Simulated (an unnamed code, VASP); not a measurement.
## SnO: VASP beside the unnamed code

```
Sn O
1.0
     3.82017    0.00000    0.00000
     0.00000    3.82017    0.00000
     0.00000    0.00000   22.22607
Sn O
4 4
Direct
  0.50000 0.00000 0.20246
  0.00000 0.50000 0.30878
  0.00000 0.62500 0.47975
  0.50000 0.12500 0.58607
  0.00000 0.00000 0.25562
  0.50000 0.50000 0.25562
  0.50000 0.62500 0.53291
  0.00000 0.12500 0.53291
```

Alike in both runs: task single point; functional PBE; dispersion D3(BJ); k mesh 7 × 7 × 1; occupations gaussian, width 0.05 eV; no spin polarisation.

|  | VASP | unnamed code |
| --- | --- | --- |
| version | VASP 6.6.1 | unnamed code |
| potentials or method | VASP PAW PBE potentials, release 64 (Sn_d, O) | scalar-relativistic, plane waves, PAW |
| plane-wave cutoff (eV) | 520 | 420 |
| valence electrons in the cell | 80 | 80 |

```tsv
	VASP	unnamed code	unnamed code less VASP
gap on the k mesh at the Fermi level (eV)	2.02	2.03	+0.006
least direct gap on the mesh (eV)	2.23	2.24	+0.009
rms of the force components (eV/Å)	0.064	0.086	+0.0221
```

How long it took:

- unnamed code: 57 s of wall time on 1 thread of an Arm Neoverse N1, started by `dft run input.yaml --threads 1 --pin off --max-ram 3072MiB --backend cpu --events-out ev --progress --plain --runs-dir out`.

Each time is that of a single run on a shared host, so it is rough. A time includes anything else that the run computed. The unnamed code was a development build.
